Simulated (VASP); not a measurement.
A run of VASP 6.6.1 is set up as follows.

File INCAR:

```
SYSTEM = Mn
ALGO = Normal
EDIFF = 1E-6
ENCUT = 500
GGA = PE
GGA_COMPAT = .FALSE.
ISIF = 2
ISMEAR = 1
LASPH = .TRUE.
LCHARG = .FALSE.
LREAL = .FALSE.
LWAVE = .FALSE.
NBANDS = 12
NELM = 120
PREC = Accurate
SIGMA = 0.27211386245988
```

The input KPOINTS:

```
k-points
0
G
  2 2 2
  0 0 0
```

Contents of POSCAR:

```
Mn
1.0
   -1.2748117027      1.2748117027      1.2748117027
    1.2748117027     -1.2748117027      1.2748117027
    1.2748117027      1.2748117027     -1.2748117027
Mn
1
Direct
    0.0000000000      0.0000000000      0.0000000000
```

Potentials or basis: VASP PAW PBE potentials, release 64 (Mn_pv).

Run with:

```bash
$ cat potpaw_PBE.64/Mn_pv/POTCAR > POTCAR
$ mpirun -np 1 vasp_std > vasp.out
```

Task: What does it give for the pressure?

Result: 160.3 GPa.

Caveat: the k points lie up to 1.74 Å⁻¹ apart; the run has no spin polarisation. Spin polarisation is off, so any magnetic state and its effect on volume and gap are missing.

Run time: the PBE single point behind this took 3 s (wall time) on one MPI rank of Intel Xeon Platinum 8488C (Sapphire Rapids). The host was shared with other jobs.
